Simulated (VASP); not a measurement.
Input of a VASP 6.6.1 run:

Contents of INCAR:

```
PREC = Accurate ; ENCUT = 520
EDIFF = 1E-6 ; ISMEAR = -1
SIGMA = 0.05 ; LREAL = F
LASPH = T ; NELM = 100
ALGO = Normal ; ISIF = 2
LWAVE = F ; LCHARG = T
GGA = PE ; LELF = T
LVHAR = T ; NBANDS = 12
```

KPOINTS

```
regular mesh
0
Gamma
  12 12 12
```

POSCAR

```
Li
1.0
    1.5080815607      0.8494870004      7.5760716002
   -1.5929163707      0.8649919900      7.5915765898
   -0.0289896900     -1.8283034905      7.5972518100
Li
3
Direct
    0.0000000000      0.0000000000      0.0000000000
    0.2220000000      0.2220000000      0.2220000000
    0.7780000000      0.7780000000      0.7780000000
```

Potentials or basis: VASP PAW PBE potentials, release 64 (Li_sv).

Run with:

```console
$ cat potpaw_PBE.64/Li_sv/POTCAR > POTCAR
$ mpirun -np 1 vasp_std > vasp.out
```

Q: Predict the band gap on the k mesh.

A: Zero (an odd number of electrons rules out a gap without spin polarisation).

Q: Predict the largest force.

A: 0.010 eV/Å.

Forces on the atoms (eV/Å):
```
Li   0.000  0.000  0.000
Li  -0.004  0.000  0.009
Li   0.004  0.000 -0.009
```

Caveat: the cell differs from its parent crystal (equal xy, yz and zx shear strains of -1 %).

Timing: the PBE single point behind this (3 atoms in its input) took 44 min (wall time) on one MPI rank of virtual AMD Turin. The host was shared with other jobs.
